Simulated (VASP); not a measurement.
Write the native input for VASP 6.6.1 that does the following.

* Task: electric field gradients
* Functional: PBEsol
* Potentials or basis: VASP PAW PBE potentials, release 64 (Ti_sv)
* Cutoff: 400 eV
* k mesh: 17 × 17 × 17
* Occupations: fermi-dirac, width 0.08 eV
* Spin: no spin polarisation
* Dipole correction: no
* Further INCAR settings: ALGO = Normal; EDIFF = 1e-08; NBANDS = 12

The structure of Ti lies in POSCAR:

```
Ti
1.0
   -1.6738200000      1.6738200000      1.6410000000
    1.6738200000     -1.6738200000      1.6410000000
    1.6738200000      1.6738200000     -1.6410000000
Ti
1
Direct
    0.0000000000      0.0000000000      0.0000000000
```

This cell differs from its parent crystal: equal xx and yy strain of +2 %.

These files were run (other wordings do the same):

INCAR

```
PREC = Accurate
ENCUT = 400
EDIFF = 1E-8
ISMEAR = -1
SIGMA = 0.08
LREAL = F
LASPH = T
NELM = 120
ALGO = Normal
ISIF = 2
LWAVE = F
LCHARG = F
GGA = PS
LEFG = T
NBANDS = 12
GGA_COMPAT = F
```

KPOINTS

```
regular mesh
0
Gamma
  17 17 17
```

Potentials or basis: VASP PAW PBE potentials, release 64 (Ti_sv).

Launch:

```bash
$ cat potpaw_PBE.64/Ti_sv/POTCAR > POTCAR
$ mpirun -np 1 vasp_std > vasp.out
```

Results of the run:

| Quantity | Value |
| --- | --- |
| Pressure | -10.5 GPa |
| Band gap on the k mesh | zero (bands 6 and 7 overlap by 1.51 eV) |
| Largest electric field gradient by atom | Ti +0.11 V/Å² |

Caveat: the cell differs from its parent crystal (equal xx and yy strain of +2 %); the cell stands under tension; without QUAD_EFG the Cq values of the log hold for a quadrupole moment of 1 mb, not for the nuclei; the PAW data sets were made with another functional, which shifts forces and pressure a little.

It took 76 s on 1 thread of Intel Xeon 8481C, with other jobs on the host, peak memory 0.17 GiB.
